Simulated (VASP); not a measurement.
# Ba2Tl5V3O12 (P-3m1) in VASP: further runs

Runs on Ba2Tl5V3O12. Level: PBE. Tasks: single point.

All numbers are computed with VASP 6.6.1; they aren't measurements. Logs are shortened: lines on timing, memory, paths and dates and some standing lists are left out, and cuts for length are marked.

## (1) The cell of the first run

The structure is trigonal, space group P-3m1 (No. 164). The conventional cell has a = 8.044 Å, b = 8.044 Å, c = 6.828 Å, α = 90.00°, β = 90.00°, γ = 120.00°. Ba (site symmetry 3m) has 6 O at 2.77 Å and 2 Ba at 3.22 to 3.61 Å within 3.7 Å. V (site symmetry 2/m) has 4 O at 1.80 Å within 2.4 Å. Tl (site symmetry 2/m) has 4 O at 2.50 Å and 2 Tl at 2.99 Å and 2 V at 3.41 Å within 3.5 Å. Within 3.5 Å of Tl (site symmetry 3m) lie 6 O at 2.69 Å and 3 V at 2.78 Å and 3 Tl at 2.99 Å. O (site symmetry 1) has 1 V at 1.80 Å within 2.4 Å.

## (2) Single point, PBE, collinear spin, ferromagnetic start (17.39 Å³/atom)

INCAR reads:

```
SYSTEM = Ba2Tl5V3O12
ALGO = Normal
EDIFF = 1E-6
ENCUT = 520
GGA = PE
ISIF = 2
ISMEAR = -1
ISPIN = 2
KPAR = 4
LASPH = .TRUE.
LCHARG = .FALSE.
LMAXMIX = 4
LORBIT = 11
LREAL = Auto
LWAVE = .FALSE.
MAGMOM = 0 0 2 2 2 0 0 0 0 0 0 0 0 0 0 0 0 0 0 0 0 0
NBANDS = 119
NELM = 150
PREC = Accurate
SIGMA = 0.05
```

KPOINTS reads:

```
k-points
0
G
  3 3 3
  0 0 0
```

POSCAR reads:

```
Ba2Tl5V3O12
1.0
    8.0440044635      0.0000000000      0.0000000000
   -4.0220071641      6.9663191112      0.0000000000
    0.0000000000      0.0000000000      6.8277377223
Ba V Tl O
2 3 5 12
Direct
    0.0000000000      0.0000000000      0.2355200000
    0.0000000000      0.0000000000      0.7644800000
    0.5000000000      0.0000000000      0.0000000000
    0.0000000000      0.5000000000      0.0000000000
    0.5000000000      0.5000000000      0.0000000000
    0.5000000000      0.0000000000      0.5000000000
    0.0000000000      0.5000000000      0.5000000000
    0.5000000000      0.5000000000      0.5000000000
    0.3333300000      0.6666700000      0.2248900000
    0.6666700000      0.3333300000      0.7751100000
    0.3389000000      0.3433400000      0.8144400000
    0.6566600000      0.9955600000      0.8144400000
    0.0044400000      0.6611000000      0.8144400000
    0.3433400000      0.3389000000      0.1855600000
    0.9955600000      0.6566600000      0.1855600000
    0.6611000000      0.0044400000      0.1855600000
    0.6611000000      0.6566600000      0.1855600000
    0.3433400000      0.0044400000      0.1855600000
    0.9955600000      0.3389000000      0.1855600000
    0.6566600000      0.6611000000      0.8144400000
    0.0044400000      0.3433400000      0.8144400000
    0.3389000000      0.9955600000      0.8144400000
```

Potentials or basis: VASP PAW PBE potentials, release 64 (Ba_sv, V_sv, Tl_d, O).

Launch:

```console
> cat potpaw_PBE.64/Ba_sv/POTCAR potpaw_PBE.64/V_sv/POTCAR potpaw_PBE.64/Tl_d/POTCAR potpaw_PBE.64/O/POTCAR > POTCAR
> mpirun -np 4 vasp_std > vasp.out
```

OUTCAR:

```text
SYSTEM = Ba2Tl5V3O12
   EDIFF = 1E-6
   ENCUT = 520
   GGA = PE
   ISIF = 2
   ISMEAR = -1
   ISPIN = 2
   LASPH = .TRUE.
   LORBIT = 11
   LREAL = Auto
   NELM = 150
   PREC = Accurate

 ion  position               nearest neighbor table
   1  0.000  0.000  0.236-  18 2.77  16 2.77  14 2.77  17 2.77  19 2.77  15 2.77   2 3.22   2 3.61
                             6 4.41   6 4.41   8 4.41   8 4.41   7 4.41   7 4.41
   2  0.000  0.000  0.764-  12 2.77  22 2.77  20 2.77  11 2.77  13 2.77  21 2.77   1 3.22   1 3.61
                             6 4.41   6 4.41   8 4.41   8 4.41   7 4.41   7 4.41
   3  0.500  0.000  0.000-  16 1.80  22 1.80  18 1.80  12 1.80   9 2.78  10 2.78   6 3.41   6 3.41

   4  0.000  0.500  0.000-  15 1.80  21 1.80  19 1.80  13 1.80   9 2.78  10 2.78   7 3.41   7 3.41

   5  0.500  0.500  0.000-  11 1.80  17 1.80  14 1.80  20 1.80   9 2.78  10 2.78   8 3.41   8 3.41

   6  0.500  0.000  0.500-  16 2.50  22 2.50  18 2.50  12 2.50   9 2.99  10 2.99   3 3.41   3 3.41
                             7 4.02   7 4.02   8 4.02   8 4.02   1 4.41   1 4.41   2 4.41   2 4.41
   7  0.000  0.500  0.500-  15 2.50  21 2.50  19 2.50  13 2.50   9 2.99  10 2.99   4 3.41   4 3.41
                             8 4.02   8 4.02   6 4.02   6 4.02   1 4.41   2 4.41   1 4.41   2 4.41
   8  0.500  0.500  0.500-  11 2.50  17 2.50  14 2.50  20 2.50   9 2.99  10 2.99   5 3.41   5 3.41
                             7 4.02   7 4.02   6 4.02   6 4.02   1 4.41   2 4.41   1 4.41   2 4.41
   9  0.333  0.667  0.225-  15 2.69  18 2.69  19 2.69  16 2.69  17 2.69  14 2.69   4 2.78   3 2.78
                             5 2.78   7 2.99   6 2.99   8 2.99
  10  0.667  0.333  0.775-  21 2.69  12 2.69  13 2.69  22 2.69  11 2.69  20 2.69   4 2.78   3 2.78
                             5 2.78   7 2.99   6 2.99   8 2.99
  11  0.339  0.343  0.814-   5 1.80   8 2.50  10 2.69   2 2.77
  12  0.657  0.996  0.814-   3 1.80   6 2.50  10 2.69   2 2.77
  13  0.004  0.661  0.814-   4 1.80   7 2.50  10 2.69   2 2.77
  14  0.343  0.339  0.186-   5 1.80   8 2.50   9 2.69   1 2.77
  15  0.996  0.657  0.186-   4 1.80   7 2.50   9 2.69   1 2.77
  16  0.661  0.004  0.186-   3 1.80   6 2.50   9 2.69   1 2.77
  17  0.661  0.657  0.186-   5 1.80   8 2.50   9 2.69   1 2.77
  18  0.343  0.004  0.186-   3 1.80   6 2.50   9 2.69   1 2.77
  19  0.996  0.339  0.186-   4 1.80   7 2.50   9 2.69   1 2.77
  20  0.657  0.661  0.814-   5 1.80   8 2.50  10 2.69   2 2.77
  21  0.004  0.343  0.814-   4 1.80   7 2.50  10 2.69   2 2.77
  22  0.339  0.996  0.814-   3 1.80   6 2.50  10 2.69   2 2.77

  LATTYP: Found a hexagonal cell.
 ALAT       =     8.0440044635
 C/A-ratio  =     0.8487983508

  Lattice vectors:

 A1 = (   8.0440044635,   0.0000000000,   0.0000000000)
 A2 = (  -4.0220071641,   6.9663191112,   0.0000000000)
 A3 = (   0.0000000000,   0.0000000000,   6.8277377223)

Analysis of symmetry for initial positions (statically):
=====================================================================
 Subroutine PRICEL returns:
 Original cell was already a primitive cell.

 Routine SETGRP: Setting up the symmetry group for a
 hexagonal supercell.

 Subroutine GETGRP returns: Found  4 space group operations
 (whereof  4 operations were pure point group operations)
 out of a pool of 24 trial point group operations.

The static configuration has the point symmetry C_2h.

Analysis of symmetry for dynamics (positions and initial velocities):
=====================================================================
 Subroutine PRICEL returns:
 Original cell was already a primitive cell.

 Routine SETGRP: Setting up the symmetry group for a
 hexagonal supercell.

 Subroutine GETGRP returns: Found  4 space group operations
 (whereof  4 operations were pure point group operations)
 out of a pool of 24 trial point group operations.

The dynamic configuration has the point symmetry C_2h.

Analysis of structural, dynamic, and magnetic symmetry:
=====================================================================
 Subroutine PRICEL returns:
 Original cell was already a primitive cell.

 Routine SETGRP: Setting up the symmetry group for a
 hexagonal supercell.

 Subroutine GETGRP returns: Found  4 space group operations
 (whereof  4 operations were pure point group operations)
 out of a pool of 24 trial point group operations.

The overall configuration has the point symmetry C_2h.

 Subroutine INISYM returns: Found  4 space group operations
 (whereof  4 operations are pure point group operations),
 and found     1 'primitive' translations

[... 112 lines left out ...]
   ICHARG =      2    charge: 1-file 2-atom 10-const
   ISPIN  =      2    spin polarized calculation?
   LNONCOLLINEAR =      F non collinear calculations
   LSORBIT =      F    spin-orbit coupling
   LASPH  =      T    aspherical Exc in radial PAW
   ENCUT  =  520.0 eV  38.22 Ry    6.18 a.u.  14.96 14.96 12.70*2*pi/ulx,y,z
   NELM   =    150;   NELMIN=  2; NELMDL= -5     # of ELM steps
   EDIFF  = 0.1E-05   stopping-criterion for ELM
   LREAL  =      T    real-space projection
   EDIFFG = 0.1E-04   stopping-criterion for IOM
   NSW    =      0    number of steps for IOM
   IBRION =     -1    ionic relax: 0-MD 1-quasi-New 2-CG
   NFREE  =      0    steps in history (QN), initial steepest desc. (CG)
   ISIF   =      2    stress and relaxation
   ISYM   =      2    0-nonsym 1-usesym 2-fastsym
   POTIM  = 0.5000    time-step for ionic-motion
   TEBEG  =    0.0;   TEEND  =   0.0 temperature during run
   PSTRESS=    0.0 pullay stress
   NELECT =     196.0000    total number of electrons
   NUPDOWN=      -1.0000    fix difference up-down
   EMIN   =  10.00;   EMAX   =-10.00  energy-range for DOS
   EFERMI =   0.00;   METHOD = LEGACY
   ISMEAR =    -1;   SIGMA  =   0.05  broadening in eV -4-tet -1-fermi 0-gaus
   EFERMI_NEDOS =   21; number of points for ismear=-14 and -15
   IALGO  =     38    algorithm
   IMIX   =      4    mixing-type and parameters
     AMIX     =   0.40;   BMIX     =  1.00
     AMIX_MAG =   1.60;   BMIX_MAG =  1.00
  volume/ion in A,a.u.               =      17.39       117.36
  Fermi-wavevector in a.u.,A,eV,Ry     =   1.309914  2.475378 23.345882  1.715874
  Thomas-Fermi vector in A             =   2.440480
   LORBIT       =     11    0 simple, 1 ext, 2 COOP (PROOUT), +10 PAW based schemes
   GGA     = PE    functional components
   LHFCALC =     F    Hartree Fock is set to
   AEXX    =    0.0000 exact exchange contribution
   IVDW    =     0    specifies the selected vdW correction
   LEPSILON=     F    determine dielectric tensor
   LRPA    =     F    only Hartree local field effects (RPA)
 spin polarized calculation
  energy-cutoff  :      520.00
  volume of cell :      382.61
 maximum number of plane-waves:     10320
   NGX = 29   NGY = 29   NGZ = 25

 number of electron     196.0000013 magnetization      -0.0265350

 number of electron     196.0000013 magnetization       0.0001683

 Free energy of the ion-electron system (eV)
  ---------------------------------------------------
  ext. energy  EPLUGINS =         0.00000000
  ---------------------------------------------------
  free energy    TOTEN  =      -127.34962768 eV

  energy without entropy =     -127.27614740  energy(sigma->0) =     -127.31288754

 E-fermi :   4.0276     XC(G=0):  -9.8630

 val. band max:        4.0212137555   @ k =   0.3333   0.3333   0.3333
 cond. band min:       4.0646875130   @ k =   0.3333  -0.3333   0.3333
 fundamental gap:      0.0434737576
 Fermi energy:         4.0275699231

 spin component 1

 k-point     1 :       0.0000    0.0000    0.0000
  band No.  band energies     occupation
      1     -60.9517      1.00000
      2     -60.9514      1.00000
      3     -60.9514      1.00000
      4     -34.8918      1.00000
      5     -34.8890      1.00000
      6     -34.8890      1.00000
[... 1119 lines left out ...]
    109       6.0585      0.00000
    110       6.0585      0.00000
 Fermi energy:         4.0275699231

 spin component 2

 k-point     1 :       0.0000    0.0000    0.0000
  band No.  band energies     occupation
      1     -60.9517      1.00000
      2     -60.9514      1.00000
      3     -60.9514      1.00000
      4     -34.8917      1.00000
      5     -34.8890      1.00000
      6     -34.8890      1.00000
[... 1119 lines left out ...]
    109       6.0585      0.00000
    110       6.0585      0.00000
 [bands above 110 left out]

------------------------ aborting loop because EDIFF is reached ----------------------------------------

  FORCE on cell =-STRESS in cart. coord.  units (eV):
  Direction    XX          YY          ZZ          XY          YZ          ZX
  --------------------------------------------------------------------------------------
  -------------------------------------------------------------------------------------
  Total       10.1461103     10.1466209     13.7779674      0.0004176     -0.0001185      0.0002052
  in kB       42.4871564     42.4892943     57.6956724      0.0017485     -0.0004964      0.0008593
  external PRESSURE =      47.5573743 kB  Pullay stress =       0.0000000 kB

 VOLUME and BASIS-vectors are now :
 -----------------------------------------------------------------------------
  energy-cutoff  :      520.00
  volume of cell :      382.61
      direct lattice vectors                 reciprocal lattice vectors
     8.044004464  0.000000000  0.000000000     0.124316192  0.071774004  0.000000000
    -4.022007164  6.966319111  0.000000000     0.000000000  0.143547831  0.000000000
     0.000000000  0.000000000  6.827737722     0.000000000  0.000000000  0.146461396

 POSITION                                       TOTAL-FORCE (eV/Angst)
 -----------------------------------------------------------------------------------
      0.00000      0.00000      1.60807        -0.000016      0.000009      0.286599
      0.00000      0.00000      5.21967         0.000016     -0.000009     -0.286599
      4.02200      0.00000      0.00000         0.000000     -0.000000      0.000000
     -2.01100      3.48316      0.00000         0.000000     -0.000000      0.000000
      2.01100      3.48316      0.00000         0.000000     -0.000000      0.000000
      4.02200      0.00000      3.41387         0.000000     -0.000000      0.000000
[... 14 lines left out ...]
     -1.34520      2.39182      5.56078         0.306719     -0.368524     -0.443582
     -1.27804      6.93539      5.56078        -0.472458     -0.081377     -0.443562
 -----------------------------------------------------------------------------------
    total drift:                                0.000000     -0.000000      0.000000

  FREE ENERGIE OF THE ION-ELECTRON SYSTEM (eV)
  ---------------------------------------------------
  free  energy   TOTEN  =      -127.3496276840 eV

  energy  without entropy=     -127.2761474007  energy(sigma->0) =     -127.31288754

 total charge

# of ion       s       p       d       tot
------------------------------------------
    1        1.995   5.612   0.271   7.878
    2        1.995   5.612   0.271   7.878
    3        2.306   6.420   3.052  11.778
    4        2.306   6.420   3.052  11.778
    5        2.306   6.420   3.052  11.778
    6        1.094   0.329   9.712  11.136
[... 14 lines left out ...]
   21        1.590   3.360   0.000   4.950
   22        1.590   3.360   0.000   4.950
--------------------------------------------------
tot         35.498  72.763  58.215 166.477

 magnetization (x)

# of ion       s       p       d       tot
------------------------------------------
    1       -0.000   0.000  -0.000  -0.000
    2       -0.000   0.000  -0.000  -0.000
    3        0.000   0.000   0.000   0.000
    4        0.000   0.000   0.000   0.000
    5        0.000   0.000   0.000   0.000
    6       -0.000   0.000   0.000  -0.000
[... 14 lines left out ...]
   21       -0.000  -0.000   0.000  -0.000
   22       -0.000  -0.000   0.000  -0.000
--------------------------------------------------
tot         -0.000  -0.000   0.000  -0.000
```

Run time: 11 min. Hardware: 4 MPI ranks of Intel Xeon Platinum 8375C at 2.90GHz (Ice Lake), shared host; peak memory 0.99 GiB.

Results:

* Free energy: -127.3496 eV
* Pressure: 4.8 GPa
* Largest force: 0.653 eV/Å
* Band gap on the k mesh: zero (filled and empty bands overlap)
* Net moment: 0.00 μB per cell
* Valence electrons inside the program's atomic spheres: Ba 7.88; V 11.78; Tl 11.14, 11.29 (each value once); O 4.95

Forces in eV/Å, atoms in the order of the input:
```
Ba   0.000  0.000  0.287
Ba   0.000  0.000 -0.287
V    0.000  0.000  0.000
V    0.000  0.000  0.000
V    0.000  0.000  0.000
Tl   0.000  0.000  0.000
Tl   0.000  0.000  0.000
Tl   0.000  0.000  0.000
Tl   0.000  0.000  0.069
Tl   0.000  0.000 -0.069
O   -0.307 -0.368 -0.444
O    0.473 -0.081 -0.444
O   -0.166  0.450 -0.444
O   -0.166 -0.450  0.444
O   -0.307  0.369  0.444
O    0.472  0.081  0.444
O    0.307  0.368  0.444
O   -0.473  0.081  0.444
O    0.166 -0.450  0.444
O    0.166  0.450 -0.444
O    0.307 -0.369 -0.444
O   -0.472 -0.081 -0.444
```

Caveat: the cell stands under pressure; the moments typed at the start vanished in this run; spin-orbit coupling is left out, which moves the levels of the heavy elements; semilocal functionals often make such compounds metallic where correlation or magnetic order opens a gap, which also shifts bond lengths. With open d or f shells a metallic result of PBE can be an artefact of self-interaction; +U or a hybrid may open a gap.

(Continued in part 2 of 2.)

The gap in the log of VASP goes by the Fermi energy; the results here count the filled bands.